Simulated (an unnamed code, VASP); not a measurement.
**Sc5S in VASP and in the unnamed code**

File INCAR:

```
ALGO     = Normal         # electronic algorithm
EDIFF    = 1E-7           # SCF threshold, eV
EDIFFG   = -0.01          # ionic threshold
ENCUT    = 600            # plane-wave cutoff, eV
GGA      = PE             # functional
IBRION   = 2              # ionic algorithm
ISIF     = 3              # what is computed and relaxed
ISMEAR   = 0              # smearing method
LASPH    = T              # aspherical terms in the spheres
LCHARG   = F              # write CHGCAR
LREAL    = F              # projectors in reciprocal space
LWAVE    = F              # write WAVECAR
NELM     = 60             # most SCF steps
NSW      = 100            # ionic steps
PREC     = Accurate       # precision mode
SIGMA    = 0.1            # smearing width, eV
```

Contents of KPOINTS:

```
k-points
0
Gamma
  12 12 4
```

The input POSCAR:

```
Sc5S
1.0
    3.3945999283      0.0000000000      0.0000000000
   -1.6972999641      2.9398097736      0.0000000000
    0.0000000000      0.0000000000     13.8288112050
Sc S
5 1
Direct
    0.3333333333      0.6666666667      0.8755743049
    0.3333333333      0.6666666667      0.1244256951
    0.0000000000      0.0000000000      0.3145148993
    0.3333333333      0.6666666667      0.5000000000
    0.0000000000      0.0000000000      0.6854851007
    0.0000000000      0.0000000000      0.0000000000
```

Input for the unnamed code:

```yaml
crystal:
  lattice:
    - [3.3945999283, 0.0, 0.0]
    - [-1.6972999641, 2.9398097736, 0.0]
    - [0.0, 0.0, 13.828811205]
  atoms:
    - { symbol: Sc, position: [0.3333333333, 0.6666666667, 0.8755743049] }
    - { symbol: Sc, position: [0.3333333333, 0.6666666667, 0.1244256951] }
    - { symbol: Sc, position: [0.0, 0.0, 0.3145148993] }
    - { symbol: Sc, position: [0.3333333333, 0.6666666667, 0.5] }
    - { symbol: Sc, position: [0.0, 0.0, 0.6854851007] }
    - { symbol: S, position: [0.0, 0.0, 0.0] }
basis:
  ecutwfc: 420
kpoints:
  mp_grid: { grid: [12, 12, 4] }
hamiltonian:
  xc: pbe
scf:
  occupations: { method: gaussian, width: 0.1 }
output:
  forces: true
  stress: true
  eigenvalues: true
relax:
  adjacent_minimum: "off"
  f_tol: 0.01
  max_steps: 80
  cell: { stress_tol: 0.05 }
```

Alike in both runs: task relaxation of cell and atoms; functional PBE; k mesh 12 × 12 × 4; occupations gaussian, width 0.1 eV; no spin polarisation.

```csv
,VASP,unnamed code
version,VASP 6.6.1,unnamed code
potentials or method,"VASP PAW PBE potentials, release 64 (Sc_sv, S)","scalar-relativistic, plane waves, PAW"
plane-wave cutoff (eV),600,420
valence electrons in the cell,61,61
```

|  | VASP | unnamed code | unnamed code less VASP |
| --- | --- | --- | --- |
| gap on the k mesh at the Fermi level, each at its own relaxed structure (eV) | none | none | - |
| relaxed volume (Å³/atom) | 22.95 | 22.91 | -0.033 |
| relaxed length of the cell vector where the two differ most in proportion (Å) | 13.774 | 13.761 | -0.0127 |

A gap of «none» marks a metal or a gap that the smearing closes.

How long it took:

- unnamed code: 80 s of wall time on 1 thread of an Intel Xeon Platinum 8488C (Sapphire Rapids), started by `dft run input.yaml --threads 1 --pin off --max-ram 2560MiB --backend cpu --events-out ev --progress --plain --runs-dir out`.

Each time is that of a single run on a shared host, so it is rough. The unnamed code's time covers its whole relaxation, of 4 steps. The unnamed code was a development build.
